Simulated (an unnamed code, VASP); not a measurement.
BeTe in VASP and in the unnamed code

The input INCAR:

```
PREC     = Accurate       # precision mode
ENCUT    = 600            # plane-wave cutoff, eV
EDIFF    = 1E-6           # SCF threshold, eV
ISMEAR   = 0              # smearing method
SIGMA    = 0.1            # smearing width, eV
LREAL    = False          # projectors in reciprocal space
LASPH    = True           # aspherical terms in the spheres
NELM     = 120            # most SCF steps
ALGO     = Normal         # electronic algorithm
ISIF     = 2              # what is computed and relaxed
LWAVE    = False          # write WAVECAR
LCHARG   = False          # write CHGCAR
GGA      = PE             # functional
NBANDS   = 11             # bands
GGA_COMPAT= False
```

Contents of KPOINTS:

```
Automatic mesh
0
Gamma
  14 14 14
```

File POSCAR:

```
BeTe
1.0
    0.0000000000      2.7871939034      2.7871939034
    2.7871939034      0.0000000000      2.7871939034
    2.7871939034      2.7871939034      0.0000000000
Be Te
1 1
Direct
    0.0000000000      0.0000000000      0.0000000000
    0.5000000000      0.5000000000      0.5000000000
```

Input for the unnamed code:

```yaml
crystal:
  lattice:
    - [0.0, 2.7871939034, 2.7871939034]
    - [2.7871939034, 0.0, 2.7871939034]
    - [2.7871939034, 2.7871939034, 0.0]
  atoms:
    - { symbol: Be, position: [0.0, 0.0, 0.0] }
    - { symbol: Te, position: [0.5, 0.5, 0.5] }
basis:
  ecutwfc: 420
kpoints:
  mp_grid: { grid: [14, 14, 14] }
hamiltonian:
  xc: pbe
scf:
  occupations: { method: gaussian, width: 0.1 }
output:
  forces: true
  stress: true
  eigenvalues: true
```

Alike in both runs: task single point; functional PBE; k mesh 14 × 14 × 14; occupations gaussian, width 0.1 eV; no spin polarisation.

|  | VASP | unnamed code |
| --- | --- | --- |
| version | VASP 6.6.1 | unnamed code |
| potentials or method | VASP PAW PBE potentials, release 64 (Be, Te) | scalar-relativistic, plane waves, PAW |
| plane-wave cutoff (eV) | 600 | 420 |
| valence electrons in the cell | 8 | 18 |

The unnamed code gave:

| Item | Value |
| --- | --- |
| gap on the k mesh at the Fermi level (eV) | none |
| pressure (GPa) | -6.2 |

What did VASP give for the same quantities?

gap on the k mesh at the Fermi level (eV): none; pressure (GPa): -6.1.

A gap of «none» marks a metal or a gap that the smearing closes. The functional is the same, so the differences come from potentials, cutoffs and numerics. VASP's potentials hold 8 valence electrons a cell and the unnamed code's 18, so a difference there can come from the potentials and not from the codes.

Neither program's run includes spin-orbit coupling.
